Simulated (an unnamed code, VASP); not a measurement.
## One calculation of Li2SnF3, two programs

```
Li Sn F
1.0
     3.28693    0.00000    0.00000
    -1.64346    2.84656    0.00000
     0.00000    0.00000    7.46821
Li Sn F
2 1 3
Direct
  0.00000 0.00000 0.28065
  0.33333 0.66667 0.86164
  0.33333 0.66667 0.11915
  0.00000 0.00000 0.00000
  0.33333 0.66667 0.39980
  0.66667 0.33333 0.72328
```

Alike in both runs: task relaxation of cell and atoms; functional PBE; dispersion D3(BJ); k mesh 6 × 6 × 4; occupations gaussian, width 0.1 eV; no spin polarisation.

|  | VASP | unnamed code |
| --- | --- | --- |
| version | VASP 6.6.1 | unnamed code |
| potentials or method | VASP PAW PBE potentials, release 64 (Li_sv, Sn_d, F) | scalar-relativistic, plane waves, PAW |
| plane-wave cutoff (eV) | 600 | 420 |
| valence electrons in the cell | 41 | 41 |

```csv
,VASP,unnamed code,unnamed code less VASP
"gap on the k mesh at the Fermi level, each at its own relaxed structure (eV)",none,none,-
relaxed volume (Å³/atom),11.55,11.64,+0.084
relaxed length of the cell vector where the two differ most in proportion (Å),8.691,8.719,+0.0284
```

A gap of «none» marks a metal or a gap that the smearing closes.

The k mesh is coarse, so the values compare programs but aren't converged. Noted on VASP's run: the cutoff is under 1.25 times that of the potentials, so the pressure is a little rough.

Cost of the runs:

- unnamed code: 215 s of wall time on 1 thread of an Arm Neoverse N1, started by `dft run input.yaml --threads 1 --pin off --max-ram 2560MiB --backend cpu --events-out ev --progress --plain --runs-dir out`.

Each run was timed once on a host shared with other jobs, which can slow it. The unnamed code's time covers its whole relaxation, of 20 steps. The unnamed code was a development build. These times show the scale of the cost.
